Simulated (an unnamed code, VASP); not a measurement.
**P in VASP and in the unnamed code**

```
P
1.0
     3.30685    0.00000    0.00000
     0.00000    4.32417    0.00000
     0.00000    0.00000   40.53223
P
8
Direct
  0.00000 0.57846 0.41073
  0.50000 0.92154 0.41073
  0.50000 0.07779 0.46359
  0.00000 0.42221 0.46359
  0.50000 0.57779 0.53641
  0.00000 0.92221 0.53641
  0.00000 0.07846 0.58927
  0.50000 0.42154 0.58927
```

Alike in both runs: functional PBE; dispersion D3(BJ); k mesh 10 × 8 × 1; occupations gaussian, width 0.01 eV; no spin polarisation.

The unnamed code relaxed the structure, and its values are those at the end. VASP's run is a single point on that final structure, the one shown.

|  | VASP | unnamed code |
| --- | --- | --- |
| version | VASP 6.6.1 | unnamed code |
| potentials or method | VASP PAW PBE potentials, release 64 (P) | scalar-relativistic, plane waves, PAW |
| plane-wave cutoff (eV) | 520 | 420 |
| valence electrons in the cell | 40 | 40 |

```tsv
	VASP	unnamed code	unnamed code less VASP
gap on the k mesh at the Fermi level (eV)	0.12	0.11	-0.018
least direct gap on the mesh (eV)	0.12	0.11	-0.018
rms of the force components (eV/Å)	0.032	0.000	-0.0322
```

Cost of the runs:

|  | VASP | unnamed code |
| --- | --- | --- |
| wall time | not given | 201 s |
| run on | 1 core | 2 threads |
| processor | AMD EPYC 9R45 (Zen 5) | Intel Xeon Platinum 8488C (Sapphire Rapids) |
| launch command | `mpirun -np 1 vasp_std > vasp.out` | `dft run input.yaml --threads 2 --pin off --max-ram 5120MiB --backend cpu --events-out ev --progress --plain --runs-dir out` |

Each run was timed once on a shared host, so it is rough. The unnamed code's time covers its whole relaxation, of 13 steps. The unnamed code was a development build.
